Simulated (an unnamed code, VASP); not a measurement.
**GeSb4Se: VASP beside the unnamed code**

```
CELL_PARAMETERS angstrom
0.00000 4.36309 4.36309
4.36309 0.00000 4.36309
4.36309 4.36309 0.00000
ATOMIC_POSITIONS crystal
Ge 0.00000 0.00000 0.00000
Sb 0.62297 0.62297 0.13110
Sb 0.62297 0.13110 0.62297
Sb 0.62297 0.62297 0.62297
Sb 0.13110 0.62297 0.62297
Se 0.25000 0.25000 0.25000
```

Change from the starting cell: species swapped into the SmCu4Ag type (F-43m, No. 216).

Alike in both runs: functional PBE; k mesh 8 × 8 × 8; occupations gaussian, width 0.1 eV; no spin polarisation.

The unnamed code relaxed the structure, and its values are those at the end. VASP's run is a single point on that final structure, the one shown.

```csv
,VASP,unnamed code
version,VASP 6.6.1,unnamed code
potentials or method,"VASP PAW PBE potentials, release 64 (Ge_d, Sb, Se)","scalar-relativistic, plane waves, PAW"
plane-wave cutoff (eV),520,420
valence electrons in the cell,40,90
```

```csv
,VASP,unnamed code,unnamed code less VASP
gap on the k mesh at the Fermi level (eV),none,none,-
pressure (GPa),-0.1,0.0,+0.05
```

A gap of «none» marks a metal or a gap that the smearing closes. The functional is the same, so the differences come from potentials, cutoffs and numerics. VASP's potentials hold 40 valence electrons a cell and the unnamed code's 90, so a difference there can come from the potentials and not from the codes.

Neither program's run includes spin-orbit coupling.

Time and hardware:

|  | VASP | unnamed code |
| --- | --- | --- |
| wall time | not given | 108 s |
| run on | 1 core | 1 thread |
| processor | Intel Xeon 6975P-C (Granite Rapids) | Intel Xeon at 2.7 GHz |
| launch command | `mpirun -np 1 vasp_std > vasp.out` | `dft run input.yaml --threads 1 --pin off --max-ram 2560MiB --backend cpu --events-out ev --progress --plain --runs-dir out` |

Each time is that of a single run on a shared host, so it is rough. The unnamed code's time covers its whole relaxation, of 4 steps. The unnamed code was a development build.
